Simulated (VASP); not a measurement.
# Si16HC16 (a cell with a defect) in VASP: a series of runs

The runs below take Si16HC16 (a cell with a defect) through relaxation of the atoms, with PBE.

Everything below comes from runs of VASP 6.6.1. Logs are shortened: lines on timing, memory, paths and dates and some standing lists are left out, and cuts for length are marked.

### Step 1. The cell of the first run

The cell holds a defect, 33 atoms: a = 6.188 Å, b = 6.188 Å, c = 10.129 Å, α = 90.00°, β = 90.00°, γ = 120.00°.

### Step 2. Relaxation of the atoms, PBE, collinear spin

Contents of INCAR:

```
  ALGO = Normal
  EDIFF = 1E-7
  EDIFFG = -0.02
  ENCUT = 520
  GGA = PE
  GGA_COMPAT = False
  IBRION = 2
  ISIF = 2
  ISMEAR = -1
  ISPIN = 2
  LASPH = True
  LCHARG = False
  LORBIT = 11
  LREAL = Auto
  LWAVE = False
  MAGMOM = 0 0 0 0 0 0 0 0 0 0 0 0 0 0 0 0 0.02 0 0 0.1 0 0.01 0 0.02 0 0.01 0 0.35 0 0.03 0 0.1 0
  NELM = 200
  NELMIN = 4
  NSW = 90
  NUPDOWN = 1.0
  PREC = Accurate
  SIGMA = 0.01
```

Contents of KPOINTS:

```
k-points
0
Gamma
  1 1 1
```

Contents of POSCAR:

```
Si16HC16
1.0
    6.1882622200      0.0000000600      0.0000000000
   -3.0941311600      5.3591922600      0.0000000000
    0.0000000000      0.0000000000     10.1293014700
Si C H
16 16 1
Direct
    0.3333333300      0.1666666700      0.9378448200
    0.1666666700      0.3333333300      0.4378448200
    0.0000000000      0.0000000000      0.6878996800
    0.0000000000      0.0000000000      0.1878996800
    0.3333333300      0.6666666700      0.9378448200
    0.1666666700      0.8333333300      0.4378448200
    0.0000000000      0.5000000000      0.6878996800
    0.0000000000      0.5000000000      0.1878996800
    0.8333333300      0.1666666700      0.9378448200
    0.6666666700      0.3333333300      0.4378448200
    0.5000000000      0.0000000000      0.6878996800
    0.5000000000      0.0000000000      0.1878996800
    0.8333333300      0.6666666700      0.9378448200
    0.6666666700      0.8333333300      0.4378448200
    0.5000000000      0.5000000000      0.6878996800
    0.5000000000      0.5000000000      0.1878996800
    0.3333333300      0.1666666700      0.7498067800
    0.1666666700      0.3333333300      0.2498067800
    0.0000000000      0.0000000000      0.5004477300
    0.0000000000      0.0000000000      0.0004477300
    0.3333333300      0.6666666700      0.7498067800
    0.1666666700      0.8333333300      0.2498067800
    0.0000000000      0.5000000000      0.5004477300
    0.0000000000      0.5000000000      0.0004477300
    0.8333333300      0.1666666700      0.7498067800
    0.6666666700      0.3333333300      0.2498067800
    0.5000000000      0.0000000000      0.5004477300
    0.5000000000      0.0000000000      0.0004477300
    0.8333333300      0.6666666700      0.7498067800
    0.6666666700      0.8333333300      0.2498067800
    0.5000000000      0.5000000000      0.5004477300
    0.5000000000      0.5000000000      0.0004477300
    0.1666670000      0.3333330000      0.8438220000
```

Potentials or basis: VASP PAW PBE potentials, release 64 (Si, C, H).

Run with:

```console
> cat potpaw_PBE.64/Si/POTCAR potpaw_PBE.64/C/POTCAR potpaw_PBE.64/H/POTCAR > POTCAR
> mpirun -np 1 vasp_gam > vasp.out
```

OUTCAR:

```text
EDIFF = 1E-7
   EDIFFG = -0.02
   ENCUT = 520
   GGA = PE
   IBRION = 2
   ISIF = 2
   ISMEAR = -1
   ISPIN = 2
   LASPH = True
   LORBIT = 11
   LREAL = Auto
   NELM = 200
   NELMIN = 4
   NSW = 90
   NUPDOWN = 1.0
   PREC = Accurate

 ion  position               nearest neighbor table
   1  0.333  0.167  0.938-  20 1.90  32 1.90  28 1.90  17 1.90   9 3.09   9 3.09   5 3.09   5 3.09
                            13 3.09  13 3.09   3 3.10  15 3.10  11 3.10   4 3.10  16 3.10  12 3.10
   2  0.167  0.333  0.438-  31 1.90  19 1.90  23 1.90  18 1.90  10 3.09  10 3.09   6 3.09   6 3.09
                            14 3.09  14 3.09  16 3.10   4 3.10   8 3.10  15 3.10   3 3.10   7 3.10
   3  0.000  0.000  0.688-  17 1.89  29 1.89  25 1.89  19 1.90  11 3.09  11 3.09   7 3.09   7 3.09
                            15 3.09  15 3.09   1 3.10  13 3.10   9 3.10  14 3.10   2 3.10   6 3.10
   4  0.000  0.000  0.188-  30 1.89  18 1.89  22 1.89  20 1.90  12 3.09  12 3.09   8 3.09   8 3.09
                            16 3.09  16 3.09  14 3.10   2 3.10   6 3.10   1 3.10  13 3.10   9 3.10
   5  0.333  0.667  0.938-  24 1.90  28 1.90  32 1.90  21 1.90  13 3.09  13 3.09   1 3.09   1 3.09
                             9 3.09   9 3.09   7 3.10  11 3.10  15 3.10   8 3.10  12 3.10  16 3.10
   6  0.167  0.833  0.438-  27 1.90  23 1.90  19 1.90  22 1.90  14 3.09  14 3.09   2 3.09   2 3.09
                            10 3.09  10 3.09  12 3.10   8 3.10   4 3.10  11 3.10   7 3.10   3 3.10
   7  0.000  0.500  0.688-  21 1.89  25 1.89  29 1.89  23 1.90  15 3.09  15 3.09   3 3.09   3 3.09
                            11 3.09  11 3.09   5 3.10   9 3.10  13 3.10  10 3.10   6 3.10   2 3.10
   8  0.000  0.500  0.188-  26 1.89  22 1.89  18 1.89  24 1.90  16 3.09  16 3.09   4 3.09   4 3.09
                            12 3.09  12 3.09  10 3.10   6 3.10   2 3.10   5 3.10   9 3.10  13 3.10
   9  0.833  0.167  0.938-  28 1.90  24 1.90  20 1.90  25 1.90   1 3.09   1 3.09  13 3.09  13 3.09
[... 16 lines left out ...]
  18  0.167  0.333  0.250-  16 1.89   4 1.89   8 1.89   2 1.90
  19  0.000  0.000  0.500-  14 1.90   2 1.90   6 1.90   3 1.90
  20  0.000  0.000  0.000-   1 1.90  13 1.90   9 1.90   4 1.90
  21  0.333  0.667  0.750-   7 1.89  11 1.89  15 1.89   5 1.90
  22  0.167  0.833  0.250-  12 1.89   8 1.89   4 1.89   6 1.90
[... 8 lines left out ...]
  31  0.500  0.500  0.500-   2 1.90  14 1.90  10 1.90  15 1.90
  32  0.500  0.500  0.000-  13 1.90   1 1.90   5 1.90  16 1.90
  33  0.167  0.333  0.844-

  LATTYP: Found a hexagonal cell.
 ALAT       =     6.1882622200
 C/A-ratio  =     1.6368571838

  Lattice vectors:

 A1 = (   6.1882622200,   0.0000000600,   0.0000000000)
 A2 = (  -3.0941311600,   5.3591922600,   0.0000000000)
 A3 = (   0.0000000000,   0.0000000000,  10.1293014700)

Analysis of symmetry for initial positions (statically):
=====================================================================
 Subroutine PRICEL returns:
 Original cell was already a primitive cell.

 Routine SETGRP: Setting up the symmetry group for a
 hexagonal supercell.

 Subroutine GETGRP returns: Found  6 space group operations
 (whereof  2 operations were pure point group operations)
 out of a pool of 24 trial point group operations.

The static configuration has the point symmetry C_1h.
 The point group associated with its full space group is C_3v.

Analysis of symmetry for dynamics (positions and initial velocities):
=====================================================================
 Subroutine PRICEL returns:
 Original cell was already a primitive cell.

 Routine SETGRP: Setting up the symmetry group for a
 hexagonal supercell.

 Subroutine GETGRP returns: Found  6 space group operations
 (whereof  2 operations were pure point group operations)
 out of a pool of 24 trial point group operations.

The dynamic configuration has the point symmetry C_1h.
 The point group associated with its full space group is C_3v.

Analysis of structural, dynamic, and magnetic symmetry:
[... 50 lines left out ...]
  --------------------------------------------------------------------------------------
  -------------------------------------------------------------------------------------
  Total       20.2349887     20.2350034    -11.0372050      0.0000127     -0.0000402      0.0000695
  in kB       96.5085975     96.5086673    -52.6407593      0.0000604     -0.0001915      0.0003316
  external PRESSURE =      46.7921685 kB  Pullay stress =       0.0000000 kB
[... 182 lines left out ...]
  FREE ENERGIE OF THE ION-ELECTRON SYSTEM (eV)
  ---------------------------------------------------
  free  energy   TOTEN  =      -221.8782872306 eV

  energy  without entropy=     -221.8782872040  energy(sigma->0) =     -221.87828722

[... ionic steps 4 to 17 ...]

--------------------------------------- Ionic step       18  -------------------------------------------

 number of electron     129.0000003 magnetization       1.0000000

------------------------ aborting loop because EDIFF is reached ----------------------------------------
[... 129 lines left out ...]
--------------------------------------- Ionic step       20  -------------------------------------------

 number of electron     129.0000003 magnetization       1.0000000

 Free energy of the ion-electron system (eV)
  ---------------------------------------------------
  ext. energy  EPLUGINS =         0.00000000
  ---------------------------------------------------
  free energy    TOTEN  =      -222.24595335 eV

  energy without entropy =     -222.24592581  energy(sigma->0) =     -222.24593958

 E-fermi :   8.3744     XC(G=0): -11.2633

 val. band max:        8.2838359942   @ k =   0.0000   0.0000   0.0000
 cond. band min:       8.4636080930   @ k =   0.0000   0.0000   0.0000
 fundamental gap:      0.1797720988
 Fermi energy:         8.5624655218

 spin component 1

 k-point     1 :       0.0000    0.0000    0.0000
  band No.  band energies     occupation
      1      -7.2986      1.00000
      2      -6.1465      1.00000
      3      -6.0664      1.00000
      4      -3.9007      1.00000
      5      -3.9006      1.00000
      6      -3.8349      1.00000
[... 68 lines left out ...]
     75      12.7410      0.00000
     76      12.7410      0.00000
 Fermi energy:         8.3744465336

 spin component 2

 k-point     1 :       0.0000    0.0000    0.0000
  band No.  band energies     occupation
      1      -7.2559      1.00000
      2      -6.1021      1.00000
      3      -6.0218      1.00000
      4      -3.8405      1.00000
      5      -3.8404      1.00000
      6      -3.7813      1.00000
[... 68 lines left out ...]
     75      12.7555      0.00000
     76      12.7555      0.00000
 [bands above 76 left out]

------------------------ aborting loop because EDIFF is reached ----------------------------------------

  FORCE on cell =-STRESS in cart. coord.  units (eV):
  Direction    XX          YY          ZZ          XY          YZ          ZX
  --------------------------------------------------------------------------------------
  -------------------------------------------------------------------------------------
  Total       24.0861571     24.0858579    -17.9071581     -0.0002591      0.0000722     -0.0001250
  in kB      114.8763299    114.8749029    -85.4062601     -0.0012358      0.0003441     -0.0005960
  external PRESSURE =      48.1149909 kB  Pullay stress =       0.0000000 kB
[... 48 lines left out ...]
  FREE ENERGIE OF THE ION-ELECTRON SYSTEM (eV)
  ---------------------------------------------------
  free  energy   TOTEN  =      -222.2459533502 eV

  energy  without entropy=     -222.2459258079  energy(sigma->0) =     -222.24593958

 reached required accuracy - stopping structural energy minimisation

 total charge

# of ion       s       p       d       tot
------------------------------------------
    1        0.657   0.962   0.000   1.619
    2        0.669   0.982   0.000   1.651
    3        0.666   0.979   0.000   1.645
    4        0.663   0.982   0.000   1.645
    5        0.657   0.962   0.000   1.619
    6        0.669   0.986   0.000   1.655
[... 25 lines left out ...]
   32        0.800   1.784   0.000   2.584
   33        0.598   0.021   0.000   0.619
--------------------------------------------------
tot         23.956  44.013   0.000  67.969

 magnetization (x)

# of ion       s       p       d       tot
------------------------------------------
    1       -0.001   0.000   0.000  -0.001
    2       -0.001  -0.000   0.000  -0.002
    3       -0.001  -0.001   0.000  -0.002
    4       -0.001   0.001   0.000  -0.000
    5       -0.001   0.000   0.000  -0.001
    6       -0.001  -0.000   0.000  -0.001
[... 25 lines left out ...]
   32        0.002   0.031   0.000   0.033
   33       -0.000   0.000   0.000   0.000
--------------------------------------------------
tot          0.007   0.558   0.000   0.565
```

Run time: 45 min. Hardware: 1 thread of Intel Xeon 8259CL, shared host; peak memory 0.58 GiB.

Results:

| Item | Value |
| --- | --- |
| Free energy | -222.2460 eV |
| Energy gained by relaxing | 19.6 meV/atom |
| Ionic steps | 20 |
| Pressure after relaxing | 4.8 GPa |
| Largest force after relaxing | 0.009 eV/Å |
| Net moment | 1.00 μB per cell |
| Site moments | Si -0.00, +0.00 (each value once); C +0.04, +0.03, +0.05 (each value once); H +0.00 μB |
| Valence electrons inside the program's atomic spheres | Si 1.62, 1.65, 1.66, 1.67, 1.64, 1.68 (each value once); C 2.57, 2.55, 2.58, 2.52, 2.56 (each value once); H 0.62 |

Forces on the atoms (eV/Å):
```
Si  -0.002  0.001  0.000
Si   0.000  0.000  0.006
Si   0.000  0.003 -0.007
Si   0.000 -0.005  0.007
Si   0.000 -0.002  0.000
Si   0.000  0.000  0.000
Si   0.003 -0.002 -0.006
Si  -0.005  0.003  0.007
Si   0.002  0.001  0.000
Si   0.000 -0.001  0.000
Si   0.000  0.000  0.001
Si   0.000  0.000  0.008
Si   0.000  0.000  0.003
Si   0.000  0.000  0.000
Si  -0.002 -0.001 -0.007
Si   0.004  0.003  0.007
C   -0.003  0.002  0.002
C    0.000  0.000 -0.005
C    0.000 -0.003  0.001
C    0.000 -0.001 -0.003
C    0.000 -0.003  0.002
C    0.003  0.001 -0.003
C   -0.003  0.002  0.001
C   -0.001  0.001 -0.003
C    0.003  0.002  0.002
C    0.000 -0.003 -0.003
C    0.000  0.000  0.001
C    0.000  0.000 -0.004
C    0.000  0.000 -0.005
C   -0.002  0.001 -0.003
C    0.003  0.001  0.001
C    0.001  0.001 -0.003
H    0.000  0.000  0.006
```

Step by step:
| step | energy change (eV) | largest force (eV/Å) | pressure (GPa) |
| --- | --- | --- | --- |
| 1 | 0.0000 | 1.1563 | 4.68 |
| 2 | -0.2805 | 1.2345 | 4.75 |
| 3 | -0.2805 | 1.2382 | 4.75 |
| 4 | -0.4041 | 1.2677 | 4.84 |
| 5 | -0.4100 | 1.2278 | 4.87 |
| 6 | -0.5290 | 0.8166 | 4.84 |
| 7 | -0.5602 | 0.5065 | 4.84 |
| 8 | -0.6291 | 0.2401 | 4.79 |
| 9 | -0.6294 | 0.2515 | 4.79 |
| 10 | -0.6428 | 0.1264 | 4.81 |
| 11 | -0.6428 | 0.1216 | 4.81 |
| 12 | -0.6465 | 0.0633 | 4.80 |
| 13 | -0.6466 | 0.0666 | 4.80 |
| 14 | -0.6476 | 0.0501 | 4.81 |
| 15 | -0.6476 | 0.0508 | 4.81 |
| 16 | -0.6480 | 0.0303 | 4.82 |
| 17 | -0.6480 | 0.0315 | 4.82 |
| 18 | -0.6482 | 0.0291 | 4.81 |
| 19 | -0.6482 | 0.0266 | 4.81 |
| 20 | -0.6482 | 0.0088 | 4.81 |

Final structure:
```
Si C H
1.0
     6.18826    0.00000    0.00000
    -3.09413    5.35919    0.00000
     0.00000    0.00000   10.12930
Si C H
16 16 1
Direct
  0.32735 0.17265 0.93685
  0.16667 0.33333 0.43801
  0.99979 0.99958 0.69021
  0.99845 0.99689 0.18739
  0.32735 0.65471 0.93685
  0.16772 0.83386 0.43762
  0.99979 0.50021 0.69021
  0.99845 0.50155 0.18739
  0.84529 0.17265 0.93685
  0.66614 0.33228 0.43762
  0.50000 0.00000 0.68810
  0.50000 0.00000 0.18504
  0.83333 0.66667 0.94505
  0.66614 0.83386 0.43762
  0.50042 0.50021 0.69021
  0.50311 0.50155 0.18739
  0.33412 0.16588 0.74470
  0.16667 0.33333 0.24630
  0.99972 0.99945 0.49762
  0.99702 0.99405 0.00035
  0.33412 0.66825 0.74470
  0.16786 0.83393 0.24725
  0.99972 0.50028 0.49762
  0.99703 0.50297 0.00035
  0.83175 0.16588 0.74470
  0.66607 0.33214 0.24725
  0.50000 0.00000 0.49630
  0.50000 0.00000 0.99299
  0.83334 0.66666 0.74985
  0.66607 0.83393 0.24725
  0.50055 0.50028 0.49762
  0.50595 0.50298 0.00035
  0.16667 0.33333 0.88418
```

Caveat: the k points lie up to 1.17 Å⁻¹ apart, too coarse for converged energies, forces and pressures; the total moment is fixed, so each spin has its own Fermi level and the state may be an excited one.

### Step 3. Relaxation of the atoms, PBE, collinear spin

Edit INCAR of step 2 so:

```diff
@@ -15,3 +15,3 @@
   LWAVE = False
-  MAGMOM = 0 0 0 0 0 0 0 0 0 0 0 0 0 0 0 0 0.02 0 0 0.1 0 0.01 0 0.02 0 0.01 0 0.35 0 0.03 0 0.1 0
+  MAGMOM = 0 0 0 0 0 0 0 0 0 0 0 0 0 0 0 0 0 0.01 0 0.1 0 0.03 0 0.35 0.02 0.01 0 0.1 0 0 0 0.02 0
   NELM = 200
```

KPOINTS is that of step 2.

Contents of POSCAR:

```
Si16HC16
1.0
    6.1882622200      0.0000000600      0.0000000000
   -3.0941311600      5.3591922600      0.0000000000
    0.0000000000      0.0000000000     10.1293014700
Si C H
16 16 1
Direct
    0.3333333300      0.1666666700      0.9378448200
    0.1659929300      0.3340194700      0.4376811800
    0.0000000000      0.0000000000      0.6878996800
   -0.0001935600     -0.0017668500      0.1901307700
    0.3262819600      0.6576203700      0.9350555800
    0.1668545600      0.8335935300      0.4380073100
    0.0000000000      0.5000000000      0.6878996800
   -0.0020020300      0.5020113300      0.1878048800
    0.8333333300      0.1666666700      0.9378448200
    0.6663908000      0.3331145700      0.4380049900
    0.5000000000      0.0000000000      0.6878996800
    0.5015848500     -0.0016107200      0.1912209700
    0.8333333300      0.6666666700      0.9378448200
    0.6665164700      0.8334629200      0.4385896300
    0.5010329500      0.5036980400      0.6863785700
    0.5018048900      0.5002011200      0.1901400400
    0.3333333300      0.1666666700      0.7498067800
    0.1657287000      0.3343083600      0.2472741100
   -0.0001537800      0.0002079100      0.4987239700
    0.0000000000      0.0000000000      0.0004477300
    0.3331457200      0.6696856600      0.7469101900
    0.1679068100      0.8343754400      0.2495193400
   -0.0004402600      0.5004495400      0.4990066500
    0.0000000000      0.5000000000      0.0004477300
    0.8333333300      0.1666666700      0.7498067800
    0.6656324800      0.3320718600      0.2495148400
    0.4996877800      0.0002907000      0.4980334000
    0.5000000000      0.0000000000      0.0004477300
    0.8333333300      0.6666666700      0.7498067800
    0.6682222300      0.8317904200      0.2516216300
    0.4998004700      0.5001470900      0.4987223000
    0.5088197900      0.5045329900      0.0029967000
   -0.3333330000     -0.1666670000      0.8438220000
```

Potentials or basis: VASP PAW PBE potentials, release 64 (Si, C, H).

Run with:

```console
> cat potpaw_PBE.64/Si/POTCAR potpaw_PBE.64/C/POTCAR potpaw_PBE.64/H/POTCAR > POTCAR
> mpirun -np 1 vasp_gam > vasp.out
```

Run time: 45 min. Hardware: 1 thread of Intel Xeon 8259CL, shared host; peak memory 0.58 GiB.

It converged, with:

```
Free energy                                           : -222.2458 eV
Energy gained by relaxing                             : 25.0 meV/atom
Ionic steps                                           : 18
Pressure after relaxing                               : 4.8 GPa
Largest force after relaxing                          : 0.014 eV/Å
Net moment                                            : 1.00 μB per cell
Site moments                                          : Si -0.00, +0.00 (each value once); C +0.04, +0.03, +0.05 (each value once); H +0.00 μB
Valence electrons inside the program's atomic spheres : Si 1.68, 1.66, 1.65, 1.62, 1.67, 1.64 (each value once); C 2.56, 2.57, 2.55, 2.58, 2.52 (each value once); H 0.62
```

Forces on the atoms (eV/Å):
```
Si  -0.004  0.005 -0.008
Si   0.003 -0.001  0.000
Si   0.001 -0.001  0.000
Si  -0.003  0.001 -0.003
Si  -0.007  0.001  0.000
Si   0.001  0.004  0.003
Si  -0.001 -0.004  0.001
Si  -0.005 -0.002  0.005
Si  -0.002  0.006  0.001
Si  -0.003 -0.001  0.003
Si   0.000 -0.001  0.000
Si   0.004 -0.001 -0.007
Si   0.000 -0.001  0.000
Si   0.002  0.000 -0.012
Si   0.004  0.002 -0.001
Si   0.002  0.002 -0.006
C    0.005 -0.007 -0.011
C    0.007 -0.001  0.006
C   -0.002  0.000  0.001
C   -0.007 -0.007  0.000
C   -0.002 -0.002  0.001
C   -0.001  0.006  0.005
C    0.002 -0.001  0.010
C   -0.005 -0.006 -0.009
C    0.001  0.010  0.000
C   -0.006 -0.002  0.000
C    0.005 -0.004 -0.003
C    0.010 -0.002  0.001
C    0.003  0.000 -0.001
C   -0.001  0.001  0.014
C   -0.002  0.004 -0.002
C    0.002  0.001  0.001
H    0.001 -0.001  0.012
```

Stress tensor (GPa, compression positive):
```
11.50  0.00  0.01
 0.00 11.50 -0.01
 0.01 -0.01 -8.53
```

The path:
```tsv
step	energy change (eV)	largest force (eV/Å)	pressure (GPa)
1	0.0000	2.4363	4.68
2	-0.4030	1.2499	4.82
3	-0.4183	1.1589	4.77
4	-0.5637	1.2965	4.84
5	-0.5648	1.2915	4.85
6	-0.6897	0.8984	4.82
7	-0.7030	0.7097	4.82
8	-0.7946	0.3192	4.77
9	-0.7957	0.3352	4.77
10	-0.8174	0.1997	4.81
11	-0.8178	0.1700	4.80
12	-0.8236	0.0642	4.81
13	-0.8236	0.0654	4.81
14	-0.8249	0.0434	4.81
15	-0.8249	0.0382	4.81
16	-0.8252	0.0349	4.82
17	-0.8252	0.0342	4.81
18	-0.8254	0.0141	4.82
```

Final structure:
```cif
data_structure
_symmetry_space_group_name_H-M 'P 1'
_symmetry_Int_Tables_number 1
_cell_length_a 6.1883
_cell_length_b 6.1883
_cell_length_c 10.1293
_cell_angle_alpha 90.000
_cell_angle_beta 90.000
_cell_angle_gamma 120.000
_cell_volume 335.93
loop_
_atom_site_label
_atom_site_type_symbol
_atom_site_fract_x
_atom_site_fract_y
_atom_site_fract_z
_atom_site_occupancy
Si1 Si 0.33344 0.16671 0.94498 1
Si2 Si 0.16616 0.33394 0.43746 1
Si3 Si 0.00044 0.00026 0.69004 1
Si4 Si 0.00320 0.00155 0.18730 1
Si5 Si 0.34555 0.67276 0.93671 1
Si6 Si 0.16615 0.83232 0.43743 1
Si7 Si 0.00006 0.50008 0.68798 1
Si8 Si 0.00019 0.50005 0.18485 1
Si9 Si 0.82742 0.15467 0.93670 1
Si10 Si 0.66785 0.33399 0.43746 1
Si11 Si 0.49979 0.00032 0.69005 1
Si12 Si 0.49854 0.00164 0.18732 1
Si13 Si 0.82752 0.67270 0.93672 1
Si14 Si 0.66666 0.83341 0.43799 1
Si15 Si 0.49979 0.49964 0.69005 1
Si16 Si 0.49854 0.49691 0.18732 1
C1 C 0.33333 0.16679 0.74980 1
C2 C 0.16612 0.33395 0.24706 1
C3 C 0.00060 0.00036 0.49745 1
C4 C 0.00609 0.00305 0.00023 1
C5 C 0.33184 0.66601 0.74454 1
C6 C 0.16615 0.83212 0.24706 1
C7 C 0.00008 0.50012 0.49616 1
C8 C 0.00023 0.50010 0.99286 1
C9 C 0.83410 0.16822 0.74453 1
C10 C 0.66809 0.33405 0.24710 1
C11 C 0.49971 0.00044 0.49748 1
C12 C 0.49708 0.00307 0.00023 1
C13 C 0.83413 0.66592 0.74455 1
C14 C 0.66674 0.83337 0.24619 1
C15 C 0.49975 0.49947 0.49748 1
C16 C 0.49718 0.49410 0.00023 1
H1 H 0.66677 0.83345 0.88386 1
```

Caveat: the k points lie up to 1.17 Å⁻¹ apart, too coarse for converged energies, forces and pressures; the total moment is fixed, so each spin has its own Fermi level and the state may be an excited one.
